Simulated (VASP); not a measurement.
# Mn (I-43m) in VASP: a series of runs

The runs below take Mn through single point, with RPBE.

Everything below comes from runs of VASP 6.6.1. Logs are shortened: lines on timing, memory, paths and dates and some standing lists are left out, and cuts for length are marked.

### Step 1. The cell of the first run

The structure is cubic, space group I-43m (No. 217). Conventional cell: a = 8.709 Å, b = 8.709 Å, c = 8.709 Å, α = 90.00°, β = 90.00°, γ = 90.00°. Mn (site symmetry 3m) has 16 Mn at 2.53 to 2.84 Å within 3.3 Å. Mn (site symmetry m) has 13 Mn at 2.27 to 2.84 Å within 3.0 Å. Mn (site symmetry m) has 12 Mn at 2.19 to 2.84 Å within 2.9 Å. Mn (site symmetry -43m) has 16 Mn at 2.71 to 2.74 Å within 3.6 Å.

### Step 2. Single point, RPBE, collinear spin, ferrimagnetic start

Contents of INCAR:

```
SYSTEM = Mn
  ALGO = Normal
  EDIFF = 1E-6
  ENCUT = 520
  GGA = RP
  ISIF = 2
  ISMEAR = -1
  ISPIN = 2
  LASPH = .True.
  LCHARG = .False.
  LMAXMIX = 4
  LORBIT = 11
  LREAL = Auto
  LUSENCCL = .False.
  LWAVE = .False.
  MAGMOM = -2.5 -0.6 -0.6 0.6 0.6 0.6 -2.5 -0.6 -0.6 0.6 0.6 0.6 -2.5 -0.6 -0.6 0.6 0.6 0.6 3 -2.5 -0.6 -0.6 -0.6 -0.6 -0.6 -0.6 0.6 0.6 0.6
  NBANDS = 212
  NELM = 150
  PREC = Accurate
  SIGMA = 0.05
```

Contents of KPOINTS:

```
k-points
0
Gamma
  3 3 3
  0 0 0
```

Contents of POSCAR:

```
Mn
1.0
   -4.3543650132      4.3543650132      4.3543650132
    4.3543650132     -4.3543650132      4.3543650132
    4.3543650132      4.3543650132     -4.3543650132
Mn
29
Direct
    0.3637834551      0.0000000000      0.0000000000
    0.6117471007      0.3230076417      1.0000000000
    0.6117471007      1.0000000000      0.3230076417
    0.8047245983      0.6267932366      0.0000000000
    0.8047245983      1.0000000000      0.6267932366
    0.8220686383      0.1952754017      0.1952754017
    1.0000000000      0.3637834551      0.0000000000
    0.3230076417      0.6117471007      0.0000000000
    0.0000000000      0.6117471007      0.3230076417
    0.6267932366      0.8047245983      0.0000000000
    0.0000000000      0.8047245983      0.6267932366
    0.1952754017      0.8220686383      0.1952754017
    0.0000000000      0.0000000000      0.3637834551
    0.0000000000      0.3230076417      0.6117471007
    0.3230076417      0.0000000000      0.6117471007
    0.0000000000      0.6267932366      0.8047245983
    0.6267932366      0.0000000000      0.8047245983
    0.1952754017      0.1952754017      0.8220686383
    0.0000000000      0.0000000000      0.0000000000
    0.6362165449      0.6362165449      0.6362165449
    0.3882528993      0.3882528993      0.7112605410
    0.7112605410      0.3882528993      0.3882528993
    0.3882528993      0.7112605410      0.3882528993
    0.6769923583      0.6769923583      0.2887394590
    0.2887394590      0.6769923583      0.6769923583
    0.6769923583      0.2887394590      0.6769923583
    0.3732067634      0.3732067634      0.1779313617
    0.1779313617      0.3732067634      0.3732067634
    0.3732067634      0.1779313617      0.3732067634
```

Potentials or basis: VASP PAW PBE potentials, release 64 (Mn_pv).

Launch:

```bash
$ cat potpaw_PBE.64/Mn_pv/POTCAR > POTCAR
$ mpirun -np 1 vasp_std > vasp.out
```

OUTCAR:

```text
SYSTEM = Mn
   EDIFF = 1E-6
   ENCUT = 520
   GGA = RP
   ISIF = 2
   ISMEAR = -1
   ISPIN = 2
   LASPH = .True.
   LORBIT = 11
   LREAL = Auto
   NELM = 150
   PREC = Accurate

 ion  position               nearest neighbor table
   1  0.364  0.000  0.000-   2 2.53   3 2.53  25 2.53  12 2.65  16 2.65  18 2.65  11 2.65  27 2.65
                            29 2.65  19 2.74  17 2.84  10 2.84   6 2.84   8 2.84  22 2.84  15 2.84
   2  0.612  0.323  0.000-   4 2.27   6 2.45  17 2.45   1 2.53  24 2.58  21 2.58  15 2.59  22 2.59
                             9 2.59  26 2.59  18 2.63  27 2.63   7 2.84
   3  0.612  0.000  0.323-   5 2.27   6 2.45  10 2.45   1 2.53  26 2.58  23 2.58   8 2.59  24 2.59
                            22 2.59  14 2.59  12 2.63  29 2.63  13 2.84
   4  0.805  0.627  0.000-  10 2.19   2 2.27  12 2.41  16 2.41   9 2.45  26 2.45  24 2.63  21 2.63
                            20 2.65  13 2.65  19 2.71   7 2.84
   5  0.805  0.000  0.627-  17 2.19   3 2.27  11 2.41  18 2.41  14 2.45  24 2.45  23 2.63  26 2.63
                            20 2.65   7 2.65  19 2.71  13 2.84
   6  0.822  0.195  0.195-  28 2.19  22 2.27  10 2.41  17 2.41   2 2.45   3 2.45  14 2.63   9 2.63
                             7 2.65  13 2.65  19 2.71   1 2.84
   7  0.000  0.364  0.000-   8 2.53   9 2.53  26 2.53   6 2.65  17 2.65  18 2.65   5 2.65  27 2.65
                            28 2.65  19 2.74   4 2.84  12 2.84  16 2.84   2 2.84  23 2.84  14 2.84
   8  0.323  0.612  0.000-  10 2.27  12 2.45  16 2.45   7 2.53  24 2.58  21 2.58  14 2.59  23 2.59
                             3 2.59  25 2.59  18 2.63  27 2.63   1 2.84
   9  0.000  0.612  0.323-  11 2.27   4 2.45  12 2.45   7 2.53  25 2.58  22 2.58  23 2.59  24 2.59
[... 27 lines left out ...]
  23  0.388  0.711  0.388-  12 2.27  27 2.45  28 2.45  20 2.53  15 2.58   3 2.58  24 2.59  25 2.59
                             9 2.59   8 2.59  17 2.63   5 2.63   7 2.84
  24  0.677  0.677  0.289-  27 2.27  11 2.45   5 2.45  13 2.53   8 2.58   2 2.58   9 2.59  22 2.59
                            23 2.59   3 2.59  10 2.63   4 2.63  20 2.84
  25  0.289  0.677  0.677-  28 2.27  17 2.45  10 2.45   1 2.53   9 2.58  14 2.58   8 2.59  21 2.59
                            23 2.59  15 2.59  11 2.63  16 2.63  20 2.84
  26  0.677  0.289  0.677-  29 2.27  16 2.45   4 2.45   7 2.53   3 2.58  15 2.58  14 2.59  21 2.59
                            22 2.59   2 2.59  17 2.63   5 2.63  20 2.84
  27  0.373  0.373  0.178-  18 2.19  24 2.27  28 2.41  29 2.41  23 2.45  22 2.45   2 2.63   8 2.63
                             7 2.65   1 2.65  19 2.71  20 2.84
  28  0.178  0.373  0.373-   6 2.19  25 2.27  27 2.41  29 2.41  23 2.45  21 2.45   9 2.63  14 2.63
                             7 2.65  13 2.65  19 2.71  20 2.84
  29  0.373  0.178  0.373-  12 2.19  26 2.27  27 2.41  28 2.41  22 2.45  21 2.45   3 2.63  15 2.63
                             1 2.65  13 2.65  19 2.71  20 2.84

  LATTYP: Found a body centered cubic cell.
 ALAT       =     8.7087300264

  Lattice vectors:

 A1 = (  -4.3543650132,   4.3543650132,   4.3543650132)
 A2 = (   4.3543650132,  -4.3543650132,   4.3543650132)
 A3 = (   4.3543650132,   4.3543650132,  -4.3543650132)

Analysis of symmetry for initial positions (statically):
=====================================================================
 Subroutine PRICEL returns:
 Original cell was already a primitive cell.

 Routine SETGRP: Setting up the symmetry group for a
 body centered cubic supercell.

 Subroutine GETGRP returns: Found 24 space group operations
 (whereof 24 operations were pure point group operations)
 out of a pool of 48 trial point group operations.

The static configuration has the point symmetry T_d .

Analysis of symmetry for dynamics (positions and initial velocities):
=====================================================================
 Subroutine PRICEL returns:
 Original cell was already a primitive cell.

 Routine SETGRP: Setting up the symmetry group for a
 body centered cubic supercell.

 Subroutine GETGRP returns: Found 24 space group operations
 (whereof 24 operations were pure point group operations)
 out of a pool of 48 trial point group operations.

The dynamic configuration has the point symmetry T_d .

Analysis of structural, dynamic, and magnetic symmetry:
=====================================================================
 Subroutine PRICEL returns:
 Original cell was already a primitive cell.

 Routine SETGRP: Setting up the symmetry group for a
 body centered cubic supercell.

 Subroutine GETGRP returns: Found 24 space group operations
 (whereof 24 operations were pure point group operations)
 out of a pool of 48 trial point group operations.

The overall configuration has the point symmetry T_d .

 Subroutine INISYM returns: Found 24 space group operations
 (whereof 24 operations are pure point group operations),
 and found     1 'primitive' translations

[... 109 lines left out ...]
   k-points           NKPTS =      4   k-points in BZ     NKDIM =      4   number of bands    NBANDS=    212
   number of dos      NEDOS =    301   number of ions     NIONS =     29
   total plane-waves  NPLWV = 175616
   dimension x,y,z NGX =    56 NGY =   56 NGZ =   56
   dimension x,y,z NGXF=   112 NGYF=  112 NGZF=  112
   ions per type =              29
   NGX,Y,Z   is equivalent  to a cutoff of  12.34, 12.34, 12.34 a.u.
   NGXF,Y,Z  is equivalent  to a cutoff of  24.69, 24.69, 24.69 a.u.
 SYSTEM =  Mn
   PREC   = accura    normal or accurate (medium, high low for compatibility)
   ISTART =      0    job   : 0-new  1-cont  2-samecut
   ICHARG =      2    charge: 1-file 2-atom 10-const
   ISPIN  =      2    spin polarized calculation?
   LNONCOLLINEAR =      F non collinear calculations
   LSORBIT =      F    spin-orbit coupling
   LASPH  =      T    aspherical Exc in radial PAW
   ENCUT  =  520.0 eV  38.22 Ry    6.18 a.u.  14.02 14.02 14.02*2*pi/ulx,y,z
   NELM   =    150;   NELMIN=  2; NELMDL= -5     # of ELM steps
   EDIFF  = 0.1E-05   stopping-criterion for ELM
   LREAL  =      T    real-space projection
   EDIFFG = 0.1E-04   stopping-criterion for IOM
   NSW    =      0    number of steps for IOM
   IBRION =     -1    ionic relax: 0-MD 1-quasi-New 2-CG
   NFREE  =      0    steps in history (QN), initial steepest desc. (CG)
   ISIF   =      2    stress and relaxation
   ISYM   =      2    0-nonsym 1-usesym 2-fastsym
   POTIM  = 0.5000    time-step for ionic-motion
   TEBEG  =    0.0;   TEEND  =   0.0 temperature during run
   PSTRESS=    0.0 pullay stress
   NELECT =     377.0000    total number of electrons
   NUPDOWN=      -1.0000    fix difference up-down
   EMIN   =  10.00;   EMAX   =-10.00  energy-range for DOS
   EFERMI =   0.00;   METHOD = LEGACY
   ISMEAR =    -1;   SIGMA  =   0.05  broadening in eV -4-tet -1-fermi 0-gaus
   EFERMI_NEDOS =   21; number of points for ismear=-14 and -15
   IALGO  =     38    algorithm
   IMIX   =      4    mixing-type and parameters
     AMIX     =   0.40;   BMIX     =  1.00
     AMIX_MAG =   1.60;   BMIX_MAG =  1.00
  volume/ion in A,a.u.               =      11.39        76.85
  Fermi-wavevector in a.u.,A,eV,Ry     =   1.710975  3.233275 39.830200  2.927437
  Thomas-Fermi vector in A             =   2.789175
   LORBIT       =     11    0 simple, 1 ext, 2 COOP (PROOUT), +10 PAW based schemes
   GGA     = RP    functional components
   LHFCALC =     F    Hartree Fock is set to
   AEXX    =    0.0000 exact exchange contribution
   IVDW    =     0    specifies the selected vdW correction
   LEPSILON=     F    determine dielectric tensor
   LRPA    =     F    only Hartree local field effects (RPA)
 spin polarized calculation
  energy-cutoff  :      520.00
  volume of cell :      330.24
 maximum number of plane-waves:      8916
   NGX = 29   NGY = 29   NGZ = 29

 number of electron     377.0000116 magnetization      -0.0747188

 number of electron     377.0000116 magnetization       0.0054641

 Free energy of the ion-electron system (eV)
  ---------------------------------------------------
  ext. energy  EPLUGINS =         0.00000000
  ---------------------------------------------------
  free energy    TOTEN  =      -244.61630640 eV

  energy without entropy =     -244.29417002  energy(sigma->0) =     -244.45523821

 E-fermi :   9.8661     XC(G=0): -13.5381

 val. band max:        9.8557589395   @ k =   0.0000   0.0000   0.0000
 cond. band min:       9.8928168802   @ k =   0.3333   0.0000   0.0000
 fundamental gap:      0.0370579406
 Fermi energy:         9.8661224830

 spin component 1

 k-point     1 :       0.0000    0.0000    0.0000
  band No.  band energies     occupation
      1     -38.7027      1.00000
      2     -38.6530      1.00000
      3     -38.6530      1.00000
      4     -38.6160      1.00000
      5     -38.6160      1.00000
      6     -38.6160      1.00000
[... 801 lines left out ...]
    199      10.2658      0.00034
    200      10.2658      0.00034
 Fermi energy:         9.8661224830

 spin component 2

 k-point     1 :       0.0000    0.0000    0.0000
  band No.  band energies     occupation
      1     -38.7031      1.00000
      2     -38.6529      1.00000
      3     -38.6529      1.00000
      4     -38.6160      1.00000
      5     -38.6160      1.00000
      6     -38.6160      1.00000
[... 801 lines left out ...]
    199      10.2659      0.00034
    200      10.2659      0.00034
 [bands above 200 left out]

------------------------ aborting loop because EDIFF is reached ----------------------------------------

  FORCE on cell =-STRESS in cart. coord.  units (eV):
  Direction    XX          YY          ZZ          XY          YZ          ZX
  --------------------------------------------------------------------------------------
  -------------------------------------------------------------------------------------
  Total      -14.6985366    -14.6985366    -14.6985366     -0.0000000      0.0000000     -0.0000000
  in kB      -71.3099599    -71.3099599    -71.3099599     -0.0000000      0.0000000     -0.0000000
  external PRESSURE =     -71.3099599 kB  Pullay stress =       0.0000000 kB

 VOLUME and BASIS-vectors are now :
 -----------------------------------------------------------------------------
  energy-cutoff  :      520.00
  volume of cell :      330.24
      direct lattice vectors                 reciprocal lattice vectors
    -4.354365013  4.354365013  4.354365013     0.000000000  0.114827305  0.114827305
     4.354365013 -4.354365013  4.354365013     0.114827305  0.000000000  0.114827305
     4.354365013  4.354365013 -4.354365013     0.114827305  0.114827305  0.000000000

 POSITION                                       TOTAL-FORCE (eV/Angst)
 -----------------------------------------------------------------------------------
     -1.58405      1.58405      1.58405         0.152747     -0.152747     -0.152747
     -1.25728      1.25728      4.07026        -0.048870      0.048870     -0.303480
     -1.25728      4.07026      1.25728        -0.048870     -0.303480      0.048870
     -0.77478      0.77478      6.23335         0.036551     -0.036551      0.415500
     -0.77478      6.23335      0.77478         0.036551      0.415500     -0.036551
     -1.87899      3.57959      3.57959        -0.415500      0.036551      0.036551
[... 21 lines left out ...]
      2.47538      0.77478      0.77478        -0.415500     -0.036551     -0.036551
      0.77478      2.47538      0.77478        -0.036551     -0.415500     -0.036551
 -----------------------------------------------------------------------------------
    total drift:                               -0.000000     -0.000000      0.000000

  FREE ENERGIE OF THE ION-ELECTRON SYSTEM (eV)
  ---------------------------------------------------
  free  energy   TOTEN  =      -244.6163064038 eV

  energy  without entropy=     -244.2941700194  energy(sigma->0) =     -244.45523821

 total charge

# of ion       s       p       d       tot
------------------------------------------
    1        0.352   6.316   5.018  11.686
    2        0.404   6.378   5.100  11.882
    3        0.404   6.378   5.100  11.882
    4        0.431   6.408   5.159  11.998
    5        0.431   6.408   5.159  11.998
    6        0.431   6.408   5.159  11.998
[... 21 lines left out ...]
   28        0.431   6.408   5.159  11.998
   29        0.431   6.408   5.159  11.998
--------------------------------------------------
tot         11.772 184.986 148.157 344.915

 magnetization (x)

# of ion       s       p       d       tot
------------------------------------------
    1        0.000  -0.000   0.000   0.000
    2        0.000   0.000   0.001   0.001
    3        0.000   0.000   0.001   0.001
    4       -0.000  -0.000  -0.001  -0.001
    5       -0.000  -0.000  -0.001  -0.001
    6       -0.000  -0.000  -0.001  -0.001
[... 21 lines left out ...]
   28       -0.000  -0.000  -0.001  -0.001
   29       -0.000  -0.000  -0.001  -0.001
--------------------------------------------------
tot         -0.000  -0.000   0.006   0.006
```

Run time: 5.1 min. Hardware: 1 × NVIDIA H100 80GB with 1 thread of AMD EPYC 7R13 (Zen 3), shared host; peak memory 1.8 GiB.

Results:

```yaml
Free_energy: -244.6163 eV
Pressure: -7.1 GPa
Largest_force: 0.419 eV/Å
Net_moment: 0.01 μB per cell
Valence_electrons_inside_the_program's_atomic_spheres: Mn 11.69, 11.88, 12.00, 11.62 (each value once)
```

Forces in eV/Å, atoms in the order of the input:
```
Mn   0.153 -0.153 -0.153
Mn  -0.049  0.049 -0.303
Mn  -0.049 -0.303  0.049
Mn   0.037 -0.037  0.415
Mn   0.037  0.415 -0.037
Mn  -0.415  0.037  0.037
Mn  -0.153  0.153 -0.153
Mn   0.049 -0.049 -0.303
Mn  -0.303 -0.049  0.049
Mn  -0.037  0.037  0.415
Mn   0.415  0.037 -0.037
Mn   0.037 -0.415  0.037
Mn  -0.153 -0.153  0.153
Mn  -0.303  0.049 -0.049
Mn   0.049 -0.303 -0.049
Mn   0.415 -0.037  0.037
Mn  -0.037  0.415  0.037
Mn   0.037  0.037 -0.415
Mn   0.000  0.000  0.000
Mn   0.153  0.153  0.153
Mn  -0.049 -0.049  0.303
Mn   0.303 -0.049 -0.049
Mn  -0.049  0.303 -0.049
Mn   0.049  0.049  0.303
Mn   0.303  0.049  0.049
Mn   0.049  0.303  0.049
Mn  -0.037 -0.037 -0.415
Mn  -0.415 -0.037 -0.037
Mn  -0.037 -0.415 -0.037
```

Caveat: the cell stands under tension; the moments typed at the start vanished in this run; the PAW data sets were made with another functional, which shifts forces and pressure a little.

### Step 3. Single point, RPBE, collinear spin

Contents of INCAR:

```
PREC = Accurate ; ENCUT = 520
EDIFF = 1E-7 ; ISMEAR = -1
SIGMA = 0.05 ; LREAL = Auto
LASPH = True ; NELM = 150
ALGO = Normal ; ISIF = 2
LWAVE = False ; LCHARG = False
ISPIN = 2 ; MAGMOM = -2.576 0.69 0.69 -0.225 -0.225 -0.225 -2.576 0.69 0.69 -0.225 -0.225 -0.225 -2.576 0.69 0.69 -0.225 -0.225 -0.225 3.16 -2.576 0.69 0.69 0.69 0.69 0.69 0.69 -0.225 -0.225 -0.225
LORBIT = 11 ; LMAXMIX = 4
GGA = RP ; NBANDS = 212
LUSENCCL = False
```

Contents of KPOINTS:

```
regular mesh
0
Gamma
  4 4 4
```

Contents of POSCAR:

```
Mn
1.0
   -4.3543644463      4.3543644463      4.3543644463
    4.3543644463     -4.3543644463      4.3543644463
    4.3543644463      4.3543644463     -4.3543644463
Mn
29
Direct
    0.3637825020      0.0000000000      0.0000000000
    0.6117470459      0.3230075476      0.0000000000
    0.6117470459      0.0000000000      0.3230075476
    0.8047247867      0.6267931859      0.0000000000
    0.8047247867      1.0000000000      0.6267931859
    0.8220683992      0.1952752133      0.1952752133
    1.0000000000      0.3637825020      0.0000000000
    0.3230075476      0.6117470459      1.0000000000
    1.0000000000      0.6117470459      0.3230075476
    0.6267931859      0.8047247867      0.0000000000
    0.0000000000      0.8047247867      0.6267931859
    0.1952752133      0.8220683992      0.1952752133
    1.0000000000      0.0000000000      0.3637825020
    1.0000000000      0.3230075476      0.6117470459
    0.3230075476      1.0000000000      0.6117470459
    1.0000000000      0.6267931859      0.8047247867
    0.6267931859      0.0000000000      0.8047247867
    0.1952752133      0.1952752133      0.8220683992
    0.0000000000      0.0000000000      1.0000000000
    0.6362174980      0.6362174980      0.6362174980
    0.3882529541      0.3882529541      0.7112605016
    0.7112605016      0.3882529541      0.3882529541
    0.3882529541      0.7112605016      0.3882529541
    0.6769924524      0.6769924524      0.2887394984
    0.2887394984      0.6769924524      0.6769924524
    0.6769924524      0.2887394984      0.6769924524
    0.3732068141      0.3732068141      0.1779316008
    0.1779316008      0.3732068141      0.3732068141
    0.3732068141      0.1779316008      0.3732068141
```

Potentials or basis: VASP PAW PBE potentials, release 64 (Mn_pv).

Launch:

```bash
$ cat potpaw_PBE.64/Mn_pv/POTCAR > POTCAR
$ mpirun -np 1 vasp_std > vasp.out
```

It took 13 min on 1 × NVIDIA H100 80GB with 1 thread of AMD EPYC 7R13 (Zen 3), shared host; peak memory 2 GiB.

It converged, with:

```yaml
Free_energy: -244.9956 eV
Pressure: -5.4 GPa
Largest_force: 0.249 eV/Å
Net_moment: -1.87 μB per cell
Site_moments: Mn -0.43, +0.23, -0.00, -2.91 (each value once) μB
Valence_electrons_inside_the_program's_atomic_spheres: Mn 11.69, 11.88, 12.00, 11.59 (each value once)
```

Forces on the atoms (eV/Å):
```
Mn   0.041 -0.041 -0.041
Mn  -0.028  0.028 -0.245
Mn  -0.028 -0.245  0.028
Mn   0.050 -0.050  0.171
Mn   0.050  0.171 -0.050
Mn  -0.171  0.050  0.050
Mn  -0.041  0.041 -0.041
Mn   0.028 -0.028 -0.245
Mn  -0.245 -0.028  0.028
Mn  -0.050  0.050  0.171
Mn   0.171  0.050 -0.050
Mn   0.050 -0.171  0.050
Mn  -0.041 -0.041  0.041
Mn  -0.245  0.028 -0.028
Mn   0.028 -0.245 -0.028
Mn   0.171 -0.050  0.050
Mn  -0.050  0.171  0.050
Mn   0.050  0.050 -0.171
Mn   0.000  0.000  0.000
Mn   0.041  0.041  0.041
Mn  -0.028 -0.028  0.245
Mn   0.245 -0.028 -0.028
Mn  -0.028  0.245 -0.028
Mn   0.028  0.028  0.245
Mn   0.245  0.028  0.028
Mn   0.028  0.245  0.028
Mn  -0.050 -0.050 -0.171
Mn  -0.171 -0.050 -0.050
Mn  -0.050 -0.171 -0.050
```

Levels at points of the mesh, in eV from the Fermi level:
Spin up:
| k point | band 185 | band 186 | band 187 | band 188 | band 189 | band 190 | band 191 | band 192 |
| --- | --- | --- | --- | --- | --- | --- | --- | --- |
| (0.00, 0.00, 0.00) | -0.20 | -0.20 | -0.20 | 0.02 | 0.02 | 0.16 | 0.16 | 0.16 |
| (0.50, 0.00, 0.00) | -0.14 | -0.07 | -0.06 | 0.00 | 0.01 | 0.16 | 0.22 | 0.26 |
| (0.50, 0.50, 0.50) | -0.26 | -0.06 | -0.06 | -0.06 | 0.21 | 0.21 | 0.21 | 0.27 |
Spin down:
```
           k point  band 187  band 188  band 189  band 190  band 191  band 192
(0.00, 0.00, 0.00)     -0.32     -0.10     -0.10     -0.09     -0.09     -0.09
(0.50, 0.00, 0.00)     -0.16     -0.16     -0.11      0.04      0.12      0.14
(0.50, 0.50, 0.50)     -0.16     -0.10     -0.10     -0.10     -0.06     -0.06
```

Caveat: the cell stands under tension; the PAW data sets were made with another functional, which shifts forces and pressure a little.

[end of part 1 of 2]
